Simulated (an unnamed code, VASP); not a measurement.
## Two plane-wave programs on Ni

File INCAR:

```
PREC     = Accurate       # precision mode
ENCUT    = 520            # plane-wave cutoff, eV
EDIFF    = 1E-7           # SCF threshold, eV
ISMEAR   = 0              # smearing method
SIGMA    = 0.2            # smearing width, eV
LREAL    = False          # projectors in reciprocal space
LASPH    = True           # aspherical terms in the spheres
NELM     = 150            # most SCF steps
ALGO     = Normal         # electronic algorithm
ISIF     = 2              # what is computed and relaxed
LWAVE    = False          # write WAVECAR
LCHARG   = False          # write CHGCAR
ISPIN    = 2              # spin polarisation
MAGMOM   = 0.607          # initial moments
LORBIT   = 11             # projections on sites
LMAXMIX  = 4              # l up to which the mixer works
NBANDS   = 15             # bands
```

The input KPOINTS:

```
Automatic mesh
0
Gamma
  16 16 16
```

The input POSCAR:

```
Ni
1.0
    0.0000000000      1.7124646296      1.7124646296
    1.7124646296      0.0000000000      1.7124646296
    1.7124646296      1.7124646296      0.0000000000
Ni
1
Direct
    0.0000000000      0.0000000000      0.0000000000
```

Input for the unnamed code:

```yaml
crystal:
  lattice:
    - [0.0, 1.7124646296, 1.7124646296]
    - [1.7124646296, 0.0, 1.7124646296]
    - [1.7124646296, 1.7124646296, 0.0]
  atoms:
    - { symbol: Ni, position: [0.0, 0.0, 0.0], spin: 0.607 }
hamiltonian:
  xc: lda
  pseudopotentials:
    kind: paw
    paw:
      Ni: "pseudopotentials/Ni.paw"
basis:
  ecutwfc: 420
  fft_grid_basis: typed
kpoints:
  mp_grid: { grid: [16, 16, 16], shift: [0, 0, 0] }
magnetization:
  spin_polarized: true
scf:
  occupations: { method: gaussian, width: 0.2 }
  lower_state_search: "off"
output:
  stress: true
```

Alike in both runs: task single point; functional LDA; k mesh 16 × 16 × 16; occupations gaussian, width 0.2 eV; collinear spin.

```csv
,VASP,unnamed code
version,VASP 6.6.1,unnamed code
potentials or method,"VASP PAW LDA potentials, release 64 (Ni), cutoff 520 eV","plane waves (420 eV) with PAW, scalar-relativistic"
valence electrons in the cell,10,18
```

VASP gave:

* pressure (GPa): -0.3
* net moment per atom (μB): 0.57
* size of the moment on the site where the two differ most (μB): 0.57

Question: Estimate the unnamed code's values.

Answer: Pressure (GPa): -0.2; net moment per atom (μB): 0.58; size of the moment on the site where the two differ most (μB): 0.60.

LDA's correlation is that of Perdew and Zunger in VASP and of Perdew and Wang (1992) in the unnamed code. Site moments also hang on the region over which each program counts them. VASP's potentials hold 10 valence electrons a cell and the unnamed code's 18, so a difference there can come from the potentials and not from the codes.

Run times:

- unnamed code: 2.1 s of wall time on 2 threads of an Arm Neoverse V2, started by `dft run input.yaml --threads 2 --pin off --max-ram 5120MiB --backend cpu --events-out ev --progress --plain --runs-dir out`.

Each time is that of a single run on a shared host, so it is rough. A run may also have computed things that aren't shown. The unnamed code was a development build.
